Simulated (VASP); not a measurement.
# Lu (P6_3/mmc) in VASP: single point with PBE

Aim: the single point of Lu with PBE.

Program: VASP 6.6.1. These are calculated values, not measurements. Logs are shortened: lines on timing, memory, paths and dates and some standing lists are left out, and cuts for length are marked.

## 1. The cell of the first run

Symmetry: P6_3/mmc, No. 194, hexagonal system. The conventional cell has a = 3.510 Å, b = 3.510 Å, c = 5.567 Å, α = 90.00°, β = 90.00°, γ = 120.00°. Within 4.5 Å of Lu (site symmetry -6m2) lie 12 Lu at 3.44 to 3.51 Å.

## 2. Single point, PBE

INCAR

```
SYSTEM = Lu
PREC = Accurate
ENCUT = 520
EDIFF = 1E-7
ISMEAR = -1
SIGMA = 0.05
LREAL = .FALSE.
LASPH = .TRUE.
NELM = 60
ALGO = Normal
ISIF = 2
LWAVE = .FALSE.
LCHARG = .FALSE.
GGA = PE
NBANDS = 32
```

KPOINTS

```
Automatic mesh
0
G
  11 11 6
  0 0 0
```

POSCAR

```
Lu
1.0
    3.5098988894      0.0000000000      0.0000000000
   -1.7549494447      3.0396616030      0.0000000000
    0.0000000000      0.0000000000      5.5666000000
Lu
2
Direct
    0.3333333333      0.6666666667      0.2500000000
    0.6666666667      0.3333333333      0.7500000000
```

Potentials or basis: VASP PAW PBE potentials, release 64 (Lu).

Launch:

```console
$ cat potpaw_PBE.64/Lu/POTCAR > POTCAR
$ mpirun -np 1 vasp_std > vasp.out
```

OUTCAR:

```text
SYSTEM = Lu
   PREC = Accurate
   ENCUT = 520
   EDIFF = 1E-7
   ISMEAR = -1
   LREAL = .FALSE.
   LASPH = .TRUE.
   NELM = 60
   ISIF = 2
   GGA = PE

 ion  position               nearest neighbor table
   1  0.333  0.667  0.250-   2 3.44   2 3.44   2 3.44   2 3.44   2 3.44   2 3.44
   2  0.667  0.333  0.750-   1 3.44   1 3.44   1 3.44   1 3.44   1 3.44   1 3.44

  LATTYP: Found a hexagonal cell.
 ALAT       =     3.5098988894
 C/A-ratio  =     1.5859716121

  Lattice vectors:

 A1 = (   3.5098988894,   0.0000000000,   0.0000000000)
 A2 = (  -1.7549494447,   3.0396616030,   0.0000000000)
 A3 = (   0.0000000000,   0.0000000000,   5.5666000000)

Analysis of symmetry for initial positions (statically):
=====================================================================
 Subroutine PRICEL returns:
 Original cell was already a primitive cell.

 Routine SETGRP: Setting up the symmetry group for a
 hexagonal supercell.

 Subroutine GETGRP returns: Found 24 space group operations
 (whereof 12 operations were pure point group operations)
 out of a pool of 24 trial point group operations.

The static configuration has the point symmetry D_3d.
 The point group associated with its full space group is D_6h.

Analysis of symmetry for dynamics (positions and initial velocities):
=====================================================================
 Subroutine PRICEL returns:
 Original cell was already a primitive cell.

 Routine SETGRP: Setting up the symmetry group for a
 hexagonal supercell.

 Subroutine GETGRP returns: Found 24 space group operations
 (whereof 12 operations were pure point group operations)
 out of a pool of 24 trial point group operations.

The dynamic configuration has the point symmetry D_3d.
 The point group associated with its full space group is D_6h.

 Subroutine INISYM returns: Found 24 space group operations
 (whereof 12 operations are pure point group operations),
 and found     1 'primitive' translations

----------------------------------------------------------------------------------------

                                     Primitive cell

  volume of cell :      59.3895

  direct lattice vectors                    reciprocal lattice vectors
     3.509898889  0.000000000  0.000000000     0.284908492  0.164491995  0.000000000
    -1.754949445  3.039661603  0.000000000     0.000000000  0.328983989  0.000000000
     0.000000000  0.000000000  5.566600000     0.000000000  0.000000000  0.179642870

  length of vectors
[... 80 lines left out ...]
   ENCUT  =  520.0 eV  38.22 Ry    6.18 a.u.   6.53  6.53 10.35*2*pi/ulx,y,z
   NELM   =     60;   NELMIN=  2; NELMDL= -5     # of ELM steps
   EDIFF  = 0.1E-06   stopping-criterion for ELM
   LREAL  =      F    real-space projection
   EDIFFG = 0.1E-05   stopping-criterion for IOM
   NSW    =      0    number of steps for IOM
   IBRION =     -1    ionic relax: 0-MD 1-quasi-New 2-CG
   NFREE  =      0    steps in history (QN), initial steepest desc. (CG)
   ISIF   =      2    stress and relaxation
   ISYM   =      2    0-nonsym 1-usesym 2-fastsym
   POTIM  = 0.5000    time-step for ionic-motion
   TEBEG  =    0.0;   TEEND  =   0.0 temperature during run
   PSTRESS=    0.0 pullay stress
   NELECT =      50.0000    total number of electrons
   NUPDOWN=      -1.0000    fix difference up-down
   EMIN   =  10.00;   EMAX   =-10.00  energy-range for DOS
   EFERMI =   0.00;   METHOD = LEGACY
   ISMEAR =    -1;   SIGMA  =   0.05  broadening in eV -4-tet -1-fermi 0-gaus
   EFERMI_NEDOS =   21; number of points for ismear=-14 and -15
   IALGO  =     38    algorithm
   IMIX   =      4    mixing-type and parameters
     AMIX     =   0.40;   BMIX     =  1.00
     AMIX_MAG =   1.60;   BMIX_MAG =  1.00
  volume/ion in A,a.u.               =      29.69       200.39
  Fermi-wavevector in a.u.,A,eV,Ry     =   1.545829  2.921194 32.512323  2.389588
  Thomas-Fermi vector in A             =   2.651152
   LORBIT       =      0    0 simple, 1 ext, 2 COOP (PROOUT), +10 PAW based schemes
   GGA     = PE    functional components
   LHFCALC =     F    Hartree Fock is set to
   AEXX    =    0.0000 exact exchange contribution
   IVDW    =     0    specifies the selected vdW correction
   LEPSILON=     F    determine dielectric tensor
   LRPA    =     F    only Hartree local field effects (RPA)
 non-spin polarized calculation
  energy-cutoff  :      520.00
  volume of cell :       59.39
 maximum number of plane-waves:      1640
 NGX is ok and might be reduce to    28

 number of electron      49.9999999 magnetization

 Free energy of the ion-electron system (eV)
  ---------------------------------------------------
  ext. energy  EPLUGINS =         0.00000000
  ---------------------------------------------------
  free energy    TOTEN  =        -9.05245429 eV

  energy without entropy =       -9.02447789  energy(sigma->0) =       -9.03846609

 E-fermi :   2.1515     XC(G=0): -10.5720

 val. band max:        2.1327447754   @ k =   0.3636  -0.0000   0.0000
 cond. band min:       2.1569098644   @ k =   0.2727   0.0000   0.3333
 fundamental gap:      0.0241650890
 Fermi energy:         2.1514507446

 k-point     1 :       0.0000    0.0000    0.0000
  band No.  band energies     occupation
      1     -54.0876      2.00000
      2     -54.0570      2.00000
      3     -24.9994      2.00000
      4     -24.6027      2.00000
      5     -24.6027      2.00000
      6     -24.5292      2.00000
[... 829 lines left out ...]
     31       5.9340      0.00000
     32       6.4307      0.00000

 [... further k-points ...]

------------------------ aborting loop because EDIFF is reached ----------------------------------------

  FORCE on cell =-STRESS in cart. coord.  units (eV):
  Direction    XX          YY          ZZ          XY          YZ          ZX
  --------------------------------------------------------------------------------------
  -------------------------------------------------------------------------------------
  Total       -0.1500233     -0.1500233     -0.5810425     -0.0000000      0.0000000      0.0000000
  in kB       -4.0472456     -4.0472456    -15.6750389     -0.0000000      0.0000000      0.0000000
  external PRESSURE =      -7.9231767 kB  Pullay stress =       0.0000000 kB

 VOLUME and BASIS-vectors are now :
 -----------------------------------------------------------------------------
  energy-cutoff  :      520.00
  volume of cell :       59.39
      direct lattice vectors                 reciprocal lattice vectors
     3.509898889  0.000000000  0.000000000     0.284908492  0.164491995  0.000000000
    -1.754949445  3.039661603  0.000000000     0.000000000  0.328983989  0.000000000
     0.000000000  0.000000000  5.566600000     0.000000000  0.000000000  0.179642870

 POSITION                                       TOTAL-FORCE (eV/Angst)
 -----------------------------------------------------------------------------------
     -0.00000      2.02644      1.39165         0.000000     -0.000000      0.000000
      1.75495      1.01322      4.17495         0.000000      0.000000      0.000000
 -----------------------------------------------------------------------------------
    total drift:                               -0.000000      0.000000     -0.000000

  FREE ENERGIE OF THE ION-ELECTRON SYSTEM (eV)
  ---------------------------------------------------
  free  energy   TOTEN  =        -9.0524542876 eV

  energy  without entropy=       -9.0244778920  energy(sigma->0) =       -9.03846609
```

stdout:

```text
POSCAR found type information on POSCAR Lu
 POSCAR found :  1 types and       2 ions
 scaLAPACK will be used
 LDA part: xc-table for (Slater+PW92), standard interpolation
 POSCAR, INCAR and KPOINTS ok, starting setup
 FFT: planning ... GRIDC
 FFT: planning ... GRID_SOFT
 FFT: planning ... GRID
 WAVECAR not read
 entering main loop
```

Wall time 2.6 min (1 thread of Intel Xeon 8481C, shared host); peak memory 0.25 GiB.

Results:

| Item | Value |
| --- | --- |
| Free energy | -9.0525 eV |
| Pressure | -0.8 GPa |
| Band gap on the k mesh | zero (bands 25 and 26 overlap by 1.74 eV) |

Stress tensor (GPa, compression positive):
```
-0.40  0.00  0.00
 0.00 -0.40  0.00
 0.00  0.00 -1.57
```

Caveat: spin-orbit coupling is left out, which moves the levels of the heavy elements.

The gap in the log of VASP goes by the Fermi energy; the results here count the filled bands.